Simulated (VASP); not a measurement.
# Al4Cr (Cm) in VASP: single point with r2SCAN

Aim: the single point of Al4Cr with r2SCAN.

Everything below comes from runs of VASP 6.6.1. Logs are shortened: lines on timing, memory, paths and dates and some standing lists are left out, and cuts for length are marked.

## (1) The cell of the first run

It takes space group Cm (No. 8, monoclinic). Conventional cell: a = 5.178 Å, b = 17.482 Å, c = 5.131 Å, α = 90.00°, β = 100.36°, γ = 90.00°. Cr (site symmetry 1) has 11 Al at 2.48 to 2.81 Å and 1 Cr at 3.30 Å within 3.3 Å. Within 3.3 Å of Cr (site symmetry m) lie 10 Al at 2.48 to 2.80 Å and 2 Cr at 3.30 Å. Within 3.6 Å of Al (site symmetry m) lie 4 Cr at 2.60 to 2.80 Å and 11 Al at 2.67 to 3.53 Å. Within 3.6 Å of Al (site symmetry m) lie 4 Cr at 2.62 to 2.80 Å and 11 Al at 2.66 to 3.53 Å. Al (site symmetry 1) has 3 Cr at 2.58 to 2.73 Å and 11 Al at 2.67 to 3.58 Å within 3.6 Å. Al (site symmetry 1) has 3 Cr at 2.60 to 2.75 Å and 10 Al at 2.66 to 3.29 Å within 3.4 Å. Within 3.3 Å of Al (site symmetry 1) lie 2 Cr at 2.48 Å and 10 Al at 2.67 to 3.11 Å. Within 4.2 Å of Al (site symmetry 1) lie 15 Al at 2.63 to 4.10 Å and 3 Cr at 2.64 to 4.15 Å.

## (2) Single point, r2SCAN

POSCAR reads:

```
Al4Cr
1.0
    5.1778060000      0.0000000000      0.0000000000
    2.5889030000     -8.7409490000      0.0000000000
    0.9224450000      0.0000000000     -5.0473220000
Cr Al
3 12
Direct
    0.2885500000      0.2735000000      0.1911000000
    0.5620500000      0.7265000000      0.1911000000
    0.7728000000      0.0000000000      0.8505000000
    0.2655000000      0.0000000000      0.0048000000
    0.6177000000      0.0000000000      0.3647000000
    0.8149000000      0.2366000000      0.0771000000
    0.0515000000      0.7634000000      0.0771000000
    0.4526000000      0.2454000000      0.6757000000
    0.6980000000      0.7546000000      0.6757000000
    0.0236000000      0.1530000000      0.5442000000
    0.1766000000      0.8470000000      0.5442000000
    0.8379000000      0.4672000000      0.4379000000
    0.3051000000      0.5328000000      0.4379000000
    0.9929000000      0.4924000000      0.9240000000
    0.4853000000      0.5076000000      0.9240000000
```

INCAR.step1 reads:

```
SYSTEM = Al4Cr
  PREC = Accurate
  ENCUT = 520
  ISMEAR = -1
  SIGMA = 0.1
  LREAL = Auto
  LASPH = .True.
  NELM = 80
  NBANDS = 49
  GGA = PE
  ALGO = Normal
  EDIFF = 1E-4
  LWAVE = .True.
  LCHARG = .False.
```

INCAR.step2 reads:

```
SYSTEM = Al4Cr
  PREC = Accurate
  ENCUT = 520
  EDIFF = 1E-6
  ISMEAR = -1
  SIGMA = 0.1
  LREAL = Auto
  LASPH = .True.
  NELM = 80
  ALGO = Normal
  ISIF = 2
  LWAVE = .False.
  LCHARG = .False.
  METAGGA = R2SCAN
  LMIXTAU = .True.
  NBANDS = 49
  ISTART = 1
```

KPOINTS reads:

```
Automatic mesh
0
Gamma
  5 5 4
  0 0 0
```

Potentials or basis: VASP PAW PBE potentials, release 64 (Cr_pv, Al).

On the command line:

```
> cat potpaw_PBE.64/Cr_pv/POTCAR potpaw_PBE.64/Al/POTCAR > POTCAR
> cp INCAR.step1 INCAR
> mpirun -np 1 vasp_std > vasp.out
> cp INCAR.step2 INCAR
> mpirun -np 1 vasp_std > vasp.out
```

OUTCAR:

```text
SYSTEM = Al4Cr
   PREC = Accurate
   ENCUT = 520
   EDIFF = 1E-6
   ISMEAR = -1
   LREAL = Auto
   LASPH = .True.
   NELM = 80
   ISIF = 2
   METAGGA = R2SCAN
   ISTART = 1

 ion  position               nearest neighbor table
   1  0.289  0.273  0.191-  10 2.48   6 2.61   8 2.63  14 2.64  12 2.64   6 2.73   8 2.75   4 2.76
                            13 2.77   5 2.80  15 2.81
   2  0.562  0.727  0.191-  11 2.48   7 2.61   9 2.63  15 2.64  13 2.64   7 2.73   9 2.75   4 2.76
                            12 2.77   5 2.80  14 2.81
   3  0.773  0.000  0.850-  10 2.48  11 2.48   7 2.58   6 2.58   4 2.60   9 2.60   8 2.60   5 2.62
                             5 2.75   4 2.80
   4  0.266  0.000  0.005-   3 2.60   6 2.67   7 2.67   1 2.76   2 2.76   3 2.80   5 2.82  10 2.97
                            11 2.97   8 3.01   9 3.01  10 3.05  11 3.05
   5  0.618  0.000  0.365-   3 2.62   8 2.66   9 2.66   3 2.75   1 2.80   2 2.80   4 2.82   7 2.87
                             6 2.87  10 2.99  11 2.99  11 3.11  10 3.11
   6  0.815  0.237  0.077-   3 2.58   1 2.61   4 2.67   1 2.73  15 2.74  14 2.77  10 2.79  10 2.81
                             5 2.87  12 2.91   8 3.01   8 3.29
   7  0.051  0.763  0.077-   3 2.58   2 2.61   4 2.67   2 2.73  14 2.74  15 2.77  11 2.79  11 2.81
                             5 2.87  13 2.91   9 3.01   9 3.29
   8  0.453  0.245  0.676-   3 2.60   1 2.63   5 2.66   1 2.75  10 2.79  13 2.79  10 2.80  15 2.83
                            14 2.92   4 3.01   6 3.01  12 3.27   6 3.29
   9  0.698  0.755  0.676-   3 2.60   2 2.63   5 2.66   2 2.75  11 2.79  12 2.79  11 2.80  14 2.83
                            15 2.92   4 3.01   7 3.01  13 3.27   7 3.29
  10  0.024  0.153  0.544-   1 2.48   3 2.48  11 2.67   8 2.79   6 2.79   8 2.80  12 2.81   6 2.81
                             4 2.97   5 2.99   4 3.05   5 3.11
  11  0.177  0.847  0.544-   2 2.48   3 2.48  10 2.67   9 2.79   7 2.79   9 2.80  13 2.81   7 2.81
                             4 2.97   5 2.99   4 3.05   5 3.11
  12  0.838  0.467  0.438-  14 2.63   1 2.64  13 2.65  13 2.65   2 2.77  15 2.79  14 2.79   9 2.79
                            10 2.81   6 2.91   8 3.27
  13  0.305  0.533  0.438-  15 2.63   2 2.64  12 2.65  12 2.65   1 2.77  14 2.79  15 2.79   8 2.79
                            11 2.81   7 2.91   9 3.27
  14  0.993  0.492  0.924-  15 2.59  15 2.59  12 2.63   1 2.64   7 2.74   6 2.77  13 2.79  12 2.79
                             2 2.81   9 2.83   8 2.92
  15  0.485  0.508  0.924-  14 2.59  14 2.59  13 2.63   2 2.64   6 2.74   7 2.77  12 2.79  13 2.79
                             1 2.81   8 2.83   9 2.92

  LATTYP: Found a base centered monoclinic cell.
 ALAT       =     5.1778060000
 B/A-ratio  =     3.3763138287
 C/A-ratio  =     0.9909452669
 COS(beta)  =    -0.1797815163

  Lattice vectors:

 A1 = (  -2.5889030000,  -8.7409490000,   0.0000000000)
 A2 = (  -2.5889030000,   8.7409490000,   0.0000000000)
 A3 = (   0.9224450000,   0.0000000000,  -5.0473220000)

Analysis of symmetry for initial positions (statically):
=====================================================================
 Subroutine PRICEL returns:
 Original cell was already a primitive cell.

 Routine SETGRP: Setting up the symmetry group for a
 base centered monoclinic supercell.

 Subroutine GETGRP returns: Found  2 space group operations
 (whereof  2 operations were pure point group operations)
 out of a pool of  4 trial point group operations.

The static configuration has the point symmetry C_1h.

Analysis of symmetry for dynamics (positions and initial velocities):
=====================================================================
 Subroutine PRICEL returns:
 Original cell was already a primitive cell.

 Routine SETGRP: Setting up the symmetry group for a
 base centered monoclinic supercell.

 Subroutine GETGRP returns: Found  2 space group operations
 (whereof  2 operations were pure point group operations)
 out of a pool of  4 trial point group operations.

The dynamic configuration has the point symmetry C_1h.

 Subroutine INISYM returns: Found  2 space group operations
 (whereof  2 operations are pure point group operations),
 and found     1 'primitive' translations

----------------------------------------------------------------------------------------

                                     Primitive cell

  volume of cell :     228.4364

  direct lattice vectors                    reciprocal lattice vectors
     5.177806000  0.000000000  0.000000000     0.193131995  0.057202027  0.035296667
     2.588903000 -8.740949000  0.000000000     0.000000000 -0.114404054  0.000000000
     0.922445000  0.000000000 -5.047322000     0.000000000  0.000000000 -0.198124867

  length of vectors
     5.177806000  9.116282585  5.130922349     0.204494239  0.114404054  0.198124867

  position of ions in fractional coordinates (direct lattice)
     0.288550000  0.273500000  0.191100000
     0.562050000  0.726500000  0.191100000
     0.772800000  0.000000000  0.850500000
     0.265500000  0.000000000  0.004800000
     0.617700000  0.000000000  0.364700000
     0.814900000  0.236600000  0.077100000
     0.051500000  0.763400000  0.077100000
     0.452600000  0.245400000  0.675700000
     0.698000000  0.754600000  0.675700000
     0.023600000  0.153000000  0.544200000
     0.176600000  0.847000000  0.544200000
     0.837900000  0.467200000  0.437900000
     0.305100000  0.532800000  0.437900000
     0.992900000  0.492400000  0.924000000
     0.485300000  0.507600000  0.924000000

  ion indices of the primitive-cell ions
   primitive index   ion index
                 1           1
                 2           2
                 3           3
                 4           4
                 5           5
                 6           6
                 7           7
                 8           8
                 9           9
                10          10
                11          11
                12          12
                13          13
                14          14
                15          15

----------------------------------------------------------------------------------------

 KPOINTS: Automatic mesh

Automatic generation of k-mesh.
 Grid dimensions read from file:
 generate k-points for:    5    5    4

 Generating k-lattice:

  Cartesian coordinates                     Fractional coordinates (reciprocal lattice)
     0.038626399  0.011440405  0.007059333     0.200000000  0.000000000  0.000000000
     0.000000000 -0.022880811  0.000000000     0.000000000  0.200000000  0.000000000
     0.000000000  0.000000000 -0.049531217     0.000000000  0.000000000  0.250000000

  Length of vectors
     0.040898848  0.022880811  0.049531217

  Shift w.r.t. Gamma in fractional coordinates (k-lattice)
     0.000000000  0.000000000  0.000000000

 Subroutine IBZKPT returns following result:
 ===========================================

 Found     33 irreducible k-points:

 Following reciprocal coordinates:
            Coordinates               Weight
  0.000000  0.000000  0.000000      1.000000
  0.200000 -0.000000  0.000000      4.000000
  0.400000 -0.000000  0.000000      4.000000
  0.000000  0.200000  0.000000      2.000000
  0.400000  0.200000  0.000000      2.000000
 -0.400000  0.200000  0.000000      4.000000
[... 16 lines left out ...]
  0.400000 -0.400000  0.250000      4.000000
 -0.400000 -0.200000  0.250000      2.000000
 [... further k-points ...]
   k-points           NKPTS =     33   k-points in BZ     NKDIM =     33   number of bands    NBANDS=     49
   number of dos      NEDOS =    301   number of ions     NIONS =     15
   total plane-waves  NPLWV = 112000
   dimension x,y,z NGX =    40 NGY =   70 NGZ =   40
   dimension x,y,z NGXF=    80 NGYF=  140 NGZF=   80
   ions per type =               3  12
   NGX,Y,Z   is equivalent  to a cutoff of  12.84, 12.77, 12.96 a.u.
   NGXF,Y,Z  is equivalent  to a cutoff of  25.69, 25.53, 25.92 a.u.
 SYSTEM =  Al4Cr
   PREC   = accura    normal or accurate (medium, high low for compatibility)
   ISTART =      1    job   : 0-new  1-cont  2-samecut
   ICHARG =      0    charge: 1-file 2-atom 10-const
   ISPIN  =      1    spin polarized calculation?
   LNONCOLLINEAR =      F non collinear calculations
   LSORBIT =      F    spin-orbit coupling
   LASPH  =      T    aspherical Exc in radial PAW
   ENCUT  =  520.0 eV  38.22 Ry    6.18 a.u.   9.63 16.95  9.54*2*pi/ulx,y,z
   NELM   =     80;   NELMIN=  2; NELMDL=  0     # of ELM steps
   EDIFF  = 0.1E-05   stopping-criterion for ELM
   LREAL  =      T    real-space projection
   EDIFFG = 0.1E-04   stopping-criterion for IOM
   NSW    =      0    number of steps for IOM
[... 5 lines left out ...]
   TEBEG  =    0.0;   TEEND  =   0.0 temperature during run
   PSTRESS=    0.0 pullay stress
   NELECT =      72.0000    total number of electrons
   NUPDOWN=      -1.0000    fix difference up-down
   EMIN   =  10.00;   EMAX   =-10.00  energy-range for DOS
   EFERMI =   0.00;   METHOD = LEGACY
   ISMEAR =    -1;   SIGMA  =   0.10  broadening in eV -4-tet -1-fermi 0-gaus
   EFERMI_NEDOS =   21; number of points for ismear=-14 and -15
   IALGO  =     38    algorithm
   IMIX   =      4    mixing-type and parameters
     AMIX     =   0.40;   BMIX     =  1.00
     AMIX_MAG =   1.60;   BMIX_MAG =  1.00
  volume/ion in A,a.u.               =      15.23       102.77
  Fermi-wavevector in a.u.,A,eV,Ry     =   1.114116  2.105375 16.888302  1.241255
  Thomas-Fermi vector in A             =   2.250708
   LORBIT       =      0    0 simple, 1 ext, 2 COOP (PROOUT), +10 PAW based schemes
   METAGGA = R2SCAN    functional components
   LHFCALC =     F    Hartree Fock is set to
   AEXX    =    0.0000 exact exchange contribution
   IVDW    =     0    specifies the selected vdW correction
   LEPSILON=     F    determine dielectric tensor
   LRPA    =     F    only Hartree local field effects (RPA)
 non-spin polarized calculation
  energy-cutoff  :      520.00
  volume of cell :      228.44
 maximum number of plane-waves:      6180
   NGX = 19   NGY = 33   NGZ = 19

 number of electron      72.0000004 magnetization

 Free energy of the ion-electron system (eV)
  ---------------------------------------------------
  ext. energy  EPLUGINS =         0.00000000
  ---------------------------------------------------
  free energy    TOTEN  =      -127.36578000 eV

  energy without entropy =     -127.17592800  energy(sigma->0) =     -127.27085400

 E-fermi :   8.1689     XC(G=0): -11.5640

 val. band max:        8.1656990757   @ k =   0.4000  -0.0000   0.5000
 cond. band min:       8.1702215273   @ k =   0.0000   0.4000   0.5000
 fundamental gap:      0.0045224516
 Fermi energy:         8.1688538868

 k-point     1 :       0.0000    0.0000    0.0000
  band No.  band energies     occupation
      1     -35.9397      2.00000
      2     -35.9395      2.00000
      3     -35.9012      2.00000
      4     -35.8969      2.00000
      5     -35.8891      2.00000
      6     -35.8741      2.00000
[... 40 lines left out ...]
     47      10.9806      0.00000
     48      11.0797      0.00000
[... 1171 lines left out ...]
     47      11.3188      0.00000
     48      11.3815      0.00000

 [... further k-points ...]

 [bands above 48 left out]

------------------------ aborting loop because EDIFF is reached ----------------------------------------

  FORCE on cell =-STRESS in cart. coord.  units (eV):
  Direction    XX          YY          ZZ          XY          YZ          ZX
  --------------------------------------------------------------------------------------
  -------------------------------------------------------------------------------------
  Total       -6.9777742     -7.1505476     -6.7369337      0.0000000      0.0000000      0.2970771
  in kB      -48.9397919    -50.1515677    -47.2506170      0.0000000      0.0000000      2.0836002
  external PRESSURE =     -48.7806589 kB  Pullay stress =       0.0000000 kB

 VOLUME and BASIS-vectors are now :
 -----------------------------------------------------------------------------
  energy-cutoff  :      520.00
  volume of cell :      228.44
      direct lattice vectors                 reciprocal lattice vectors
     5.177806000  0.000000000  0.000000000     0.193131995  0.057202027  0.035296667
     2.588903000 -8.740949000  0.000000000     0.000000000 -0.114404054  0.000000000
     0.922445000  0.000000000 -5.047322000     0.000000000  0.000000000 -0.198124867

 POSITION                                       TOTAL-FORCE (eV/Angst)
 -----------------------------------------------------------------------------------
      2.37840     -2.39065     -0.96454        -0.068644     -0.066942     -0.066572
      4.96730     -6.35030     -0.96454        -0.068644      0.066942     -0.066572
      4.78595      0.00000     -4.29275         0.121188      0.000000      0.087156
      1.37914      0.00000     -0.02423         0.055487      0.000000     -0.021171
      3.53475      0.00000     -1.84076        -0.070686      0.000000      0.087461
      4.90305     -2.06811     -0.38915        -0.082505      0.197935     -0.003494
      2.31415     -6.67284     -0.38915        -0.082505     -0.197935     -0.003494
      3.60209     -2.14503     -3.41048         0.052628      0.094731     -0.060055
      6.19099     -6.59592     -3.41048         0.052628     -0.094731     -0.060055
      1.02029     -1.33737     -2.74675         0.045917      0.050151      0.066317
      3.60920     -7.40358     -2.74675         0.045917     -0.050151      0.066317
      5.95196     -4.08377     -2.21022         0.002698     -0.055820      0.230822
      3.36305     -4.65718     -2.21022         0.002698      0.055820      0.230822
      7.26816     -4.30404     -4.66373        -0.003087     -0.133916     -0.243741
      4.67926     -4.43691     -4.66373        -0.003087      0.133916     -0.243741
 -----------------------------------------------------------------------------------
    total drift:                               -0.005810      0.000304     -0.006440

  FREE ENERGIE OF THE ION-ELECTRON SYSTEM (eV)
  ---------------------------------------------------
  free  energy   TOTEN  =      -127.3657799955 eV

  energy  without entropy=     -127.1759279995  energy(sigma->0) =     -127.27085400
```

Run time: 14 min. Hardware: 1 thread of Intel Xeon 6975P-C (Granite Rapids), shared host; peak memory 0.48 GiB.

What came out:

```yaml
Free_energy: -127.3658 eV
Pressure: -4.9 GPa
Largest_force: 0.278 eV/Å
Band_gap_on_the_k_mesh: zero (bands 36 and 37 overlap by 0.44 eV)
```

Forces on the atoms (eV/Å):
```
Cr  -0.069 -0.067 -0.067
Cr  -0.069  0.067 -0.067
Cr   0.121  0.000  0.087
Al   0.055  0.000 -0.021
Al  -0.071  0.000  0.087
Al  -0.083  0.198 -0.003
Al  -0.083 -0.198 -0.003
Al   0.053  0.095 -0.060
Al   0.053 -0.095 -0.060
Al   0.046  0.050  0.066
Al   0.046 -0.050  0.066
Al   0.003 -0.056  0.231
Al   0.003  0.056  0.231
Al  -0.003 -0.134 -0.244
Al  -0.003  0.134 -0.244
```

Levels at points of the mesh, in eV from the Fermi level:
| k point | band 33 | band 34 | band 35 | band 36 | band 37 | band 38 | band 39 | band 40 |
| --- | --- | --- | --- | --- | --- | --- | --- | --- |
| (0.00, 0.00, 0.00) | -0.96 | -0.86 | -0.68 | -0.37 | -0.32 | 0.36 | 0.70 | 1.00 |
| (0.00, 0.00, 0.50) | -0.86 | -0.45 | -0.10 | -0.01 | 0.13 | 0.76 | 0.90 | 1.27 |

Caveat: the cell stands under tension; the PAW data sets were made with another functional, which shifts forces and pressure a little; the run has no spin polarisation.
